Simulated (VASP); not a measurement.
# Ta (Im-3m) in VASP: notebook, part 2 of 2

VASP 6.6.1. Earlier steps stand in the parts before.

## 3. Single point, PBEsol+D4

This run uses another cell than the first one, of 17.51 Å³/atom.

File INCAR:

```
PREC     = Accurate       # precision mode
ENCUT    = 500            # plane-wave cutoff, eV
EDIFF    = 1E-6           # SCF threshold, eV
ISMEAR   = 0              # smearing method
SIGMA    = 0.1            # smearing width, eV
LREAL    = F              # projectors in reciprocal space
LASPH    = T              # aspherical terms in the spheres
NELM     = 120            # most SCF steps
ALGO     = Normal         # electronic algorithm
ISIF     = 2              # what is computed and relaxed
LWAVE    = F              # write WAVECAR
LCHARG   = T              # write CHGCAR
GGA      = PS             # functional
IVDW     = 13             # dispersion correction
LELF     = T              # ELF
LVHAR    = T            
NBANDS   = 12             # bands
GGA_COMPAT= F
```

File KPOINTS:

```
Automatic mesh
0
Gamma
  18 18 18
```

File POSCAR:

```
Ta
1.0
   -1.6358967572      1.6358967572      1.6358967572
    1.6358967572     -1.6358967572      1.6358967572
    1.6358967572      1.6358967572     -1.6358967572
Ta
1
Direct
    0.0000000000      0.0000000000      0.0000000000
```

Potentials or basis: VASP PAW PBE potentials, release 64 (Ta_pv).

The run is started by

```sh
cat potpaw_PBE.64/Ta_pv/POTCAR > POTCAR
mpirun -np 1 vasp_std > vasp.out
```

OUTCAR:

```text
PREC = Accurate
   ENCUT = 500
   EDIFF = 1E-6
   ISMEAR = 0
   LREAL = F
   LASPH = T
   NELM = 120
   ISIF = 2
   GGA = PS
   IVDW = 13

 ion  position               nearest neighbor table
   1  0.000  0.000  0.000-

  LATTYP: Found a body centered cubic cell.
 ALAT       =     3.2717935144

  Lattice vectors:

 A1 = (  -1.6358967572,   1.6358967572,   1.6358967572)
 A2 = (   1.6358967572,  -1.6358967572,   1.6358967572)
 A3 = (   1.6358967572,   1.6358967572,  -1.6358967572)

Analysis of symmetry for initial positions (statically):
=====================================================================
 Subroutine PRICEL returns:
 Original cell was already a primitive cell.

 Routine SETGRP: Setting up the symmetry group for a
 body centered cubic supercell.

 Subroutine GETGRP returns: Found 48 space group operations
 (whereof 48 operations were pure point group operations)
 out of a pool of 48 trial point group operations.

The static configuration has the point symmetry O_h .

Analysis of symmetry for dynamics (positions and initial velocities):
=====================================================================
 Subroutine PRICEL returns:
 Original cell was already a primitive cell.

 Routine SETGRP: Setting up the symmetry group for a
 body centered cubic supercell.

 Subroutine GETGRP returns: Found 48 space group operations
 (whereof 48 operations were pure point group operations)
 out of a pool of 48 trial point group operations.

The dynamic configuration has the point symmetry O_h .

 Subroutine INISYM returns: Found 48 space group operations
 (whereof 48 operations are pure point group operations),
 and found     1 'primitive' translations

----------------------------------------------------------------------------------------

                                     Primitive cell

  volume of cell :      17.5117

  direct lattice vectors                    reciprocal lattice vectors
    -1.635896757  1.635896757  1.635896757     0.000000000  0.305642760  0.305642760
     1.635896757 -1.635896757  1.635896757     0.305642760  0.000000000  0.305642760
     1.635896757  1.635896757 -1.635896757     0.305642760  0.305642760  0.000000000

  length of vectors
     2.833456299  2.833456299  2.833456299     0.432244136  0.432244136  0.432244136

  position of ions in fractional coordinates (direct lattice)
     0.000000000  0.000000000  0.000000000

  ion indices of the primitive-cell ions
   primitive index   ion index
                 1           1

----------------------------------------------------------------------------------------

 KPOINTS: Automatic mesh

Automatic generation of k-mesh.
 Grid dimensions read from file:
 generate k-points for:   18   18   18

 Generating k-lattice:

  Cartesian coordinates                     Fractional coordinates (reciprocal lattice)
     0.000000000  0.016980153  0.016980153     0.055555556  0.000000000  0.000000000
     0.016980153  0.000000000  0.016980153     0.000000000  0.055555556  0.000000000
     0.016980153  0.016980153  0.000000000     0.000000000  0.000000000  0.055555556

  Length of vectors
     0.024013563  0.024013563  0.024013563

  Shift w.r.t. Gamma in fractional coordinates (k-lattice)
     0.000000000  0.000000000  0.000000000

 Subroutine IBZKPT returns following result:
 ===========================================

 Found    195 irreducible k-points:

 Following reciprocal coordinates:
            Coordinates               Weight
  0.000000  0.000000  0.000000      1.000000
  0.055556  0.000000  0.000000     12.000000
  0.111111  0.000000  0.000000     12.000000
  0.166667  0.000000  0.000000     12.000000
  0.222222  0.000000  0.000000     12.000000
  0.277778  0.000000  0.000000     12.000000
[... 16 lines left out ...]
  0.333333  0.111111 -0.000000     48.000000
  0.388889  0.111111  0.000000     48.000000
 [... further k-points ...]
   k-points           NKPTS =    195   k-points in BZ     NKDIM =    195   number of bands    NBANDS=     12
   number of dos      NEDOS =    301   number of ions     NIONS =      1
   total plane-waves  NPLWV =  13824
   dimension x,y,z NGX =    24 NGY =   24 NGZ =   24
   dimension x,y,z NGXF=    48 NGYF=   48 NGZF=   48
   ions per type =               1
   NGX,Y,Z   is equivalent  to a cutoff of  14.08, 14.08, 14.08 a.u.
   NGXF,Y,Z  is equivalent  to a cutoff of  28.16, 28.16, 28.16 a.u.
 SYSTEM =  unknown system
   PREC   = accura    normal or accurate (medium, high low for compatibility)
   ISTART =      0    job   : 0-new  1-cont  2-samecut
   ICHARG =      2    charge: 1-file 2-atom 10-const
   ISPIN  =      1    spin polarized calculation?
   LNONCOLLINEAR =      F non collinear calculations
   LSORBIT =      F    spin-orbit coupling
   LASPH  =      T    aspherical Exc in radial PAW
   ENCUT  =  500.0 eV  36.75 Ry    6.06 a.u.   5.17  5.17  5.17*2*pi/ulx,y,z
   NELM   =    120;   NELMIN=  2; NELMDL= -5     # of ELM steps
   EDIFF  = 0.1E-05   stopping-criterion for ELM
   LREAL  =      F    real-space projection
   EDIFFG = 0.1E-04   stopping-criterion for IOM
   NSW    =      0    number of steps for IOM
   IBRION =     -1    ionic relax: 0-MD 1-quasi-New 2-CG
   NFREE  =      0    steps in history (QN), initial steepest desc. (CG)
   ISIF   =      2    stress and relaxation
   ISYM   =      2    0-nonsym 1-usesym 2-fastsym
   POTIM  = 0.5000    time-step for ionic-motion
   TEBEG  =    0.0;   TEEND  =   0.0 temperature during run
   PSTRESS=    0.0 pullay stress
   NELECT =      11.0000    total number of electrons
   NUPDOWN=      -1.0000    fix difference up-down
   EMIN   =  10.00;   EMAX   =-10.00  energy-range for DOS
   EFERMI =   0.00;   METHOD = LEGACY
   ISMEAR =     0;   SIGMA  =   0.10  broadening in eV -4-tet -1-fermi 0-gaus
   EFERMI_NEDOS =   21; number of points for ismear=-14 and -15
   IALGO  =     38    algorithm
   IMIX   =      4    mixing-type and parameters
     AMIX     =   0.40;   BMIX     =  1.00
     AMIX_MAG =   1.60;   BMIX_MAG =  1.00
  volume/ion in A,a.u.               =      17.51       118.17
  Fermi-wavevector in a.u.,A,eV,Ry     =   1.402049  2.649488 26.745533  1.965741
  Thomas-Fermi vector in A             =   2.524849
   LORBIT       =      0    0 simple, 1 ext, 2 COOP (PROOUT), +10 PAW based schemes
   GGA     = PS    functional components
   LHFCALC =     F    Hartree Fock is set to
   AEXX    =    0.0000 exact exchange contribution
   IVDW    =    13    specifies the selected vdW correction
   LEPSILON=     F    determine dielectric tensor
   LRPA    =     F    only Hartree local field effects (RPA)
 non-spin polarized calculation
 Gauss-broadening in eV      SIGMA  =   0.10
  energy-cutoff  :      500.00
  volume of cell :       17.51
 maximum number of plane-waves:       466
 NGX is ok and might be reduce to    24

 number of electron      11.0000001 magnetization

 Free energy of the ion-electron system (eV)
  ---------------------------------------------------
  ext. energy  EPLUGINS =         0.00000000
  ---------------------------------------------------
  free energy    TOTEN  =       -12.55434266 eV

  energy without entropy =      -12.54848162  energy(sigma->0) =      -12.55141214

 E-fermi :   5.5575     XC(G=0): -12.8728

 val. band max:        5.5547008019   @ k =  -0.2778   0.3889   0.1111
 cond. band min:       5.5602966699   @ k =   0.1111   0.1111   0.0000
 fundamental gap:      0.0055958680
 Fermi energy:         5.5575365132

 k-point     1 :       0.0000    0.0000    0.0000
  band No.  band energies     occupation
      1     -27.3600      2.00000
      2     -27.3600      2.00000
      3     -27.3600      2.00000
      4      -2.4875      2.00000
      5       6.2702      0.00000
      6       6.2702      0.00000
      7       6.2702      0.00000
      8       9.6414      0.00000
      9       9.6414      0.00000
     10      20.7231      0.00000
     11      20.7231      0.00000
     12      20.7231      0.00000
[... 331 lines left out ...]
 k-point    24 :       0.3889    0.1111    0.0000
  band No.  band energies     occupation
      1     -28.5747      2.00000
      2     -27.8122      2.00000
      3     -27.4261      2.00000
      4       1.4474      2.00000
      5       4.0423      2.00000
      6       6.3020      0.00000
      7       9.4013      0.00000
      8      10.7524      0.00000
      9      13.7350      0.00000
     10      17.4397      0.00000
     11      18.7714      0.00000
     12      20.3323      0.00000

 [... further k-points ...]

------------------------ aborting loop because EDIFF is reached ----------------------------------------

  DFT-D4 for vdW energy calculation

  Edisp (eV):   -0.19096

  FORCE on cell =-STRESS in cart. coord.  units (eV):
  Direction    XX          YY          ZZ          XY          YZ          ZX
  --------------------------------------------------------------------------------------
  -------------------------------------------------------------------------------------
  Total       0.02310     0.02310     0.02310     0.00000    -0.00000     0.00000
  in kB       2.11370     2.11370     2.11370     0.00000    -0.00000     0.00000
  external pressure =        2.11 kB  Pullay stress =        0.00 kB

 VOLUME and BASIS-vectors are now :
 -----------------------------------------------------------------------------
  energy-cutoff  :      500.00
  volume of cell :       17.51
      direct lattice vectors                 reciprocal lattice vectors
    -1.635896757  1.635896757  1.635896757     0.000000000  0.305642760  0.305642760
     1.635896757 -1.635896757  1.635896757     0.305642760  0.000000000  0.305642760
     1.635896757  1.635896757 -1.635896757     0.305642760  0.305642760  0.000000000

 POSITION                                       TOTAL-FORCE (eV/Angst)
 -----------------------------------------------------------------------------------
      0.00000      0.00000      0.00000        -0.000000      0.000000     -0.000000
 -----------------------------------------------------------------------------------
    total drift:                               -0.000000      0.000000      0.000000

  FREE ENERGIE OF THE ION-ELECTRON SYSTEM (eV)
  ---------------------------------------------------
  free  energy   TOTEN  =       -12.7453047854 eV

  energy  without entropy=      -12.7394437518  energy(sigma->0) =      -12.74237427
```

Run time: 40 s. Hardware: 1 thread of Intel Xeon (Emerald Rapids), shared host; peak memory 0.17 GiB.

Results:

| Quantity | Value |
| --- | --- |
| Free energy | -12.7453 eV |
| Pressure | 0.2 GPa |
| Band gap on the k mesh | zero (an odd number of electrons rules out a gap without spin polarisation) |
| Dispersion energy per atom | -0.191 eV |

Levels at points of the mesh, in eV from the Fermi level:
```
           k point  band 1  band 2  band 3  band 4  band 5  band 6  band 7  band 8  band 9  band 10
(0.00, 0.00, 0.00)  -32.92  -32.92  -32.92   -8.05    0.71    0.71    0.71    4.08    4.08    15.17
(0.50, 0.00, 0.00)  -34.21  -33.33  -32.93   -4.53   -1.65    1.74    3.98    5.05    8.08    12.09
(0.50, 0.50, 0.50)  -33.82  -33.82  -33.82   -3.99   -3.99    7.07    7.07    7.07    8.92     8.92
```

Caveat: the PAW data sets were made with another functional, which shifts forces and pressure a little; spin-orbit coupling is left out, which moves the levels of the heavy elements.

The gap in the log of VASP goes by the Fermi energy; the results here count the filled bands.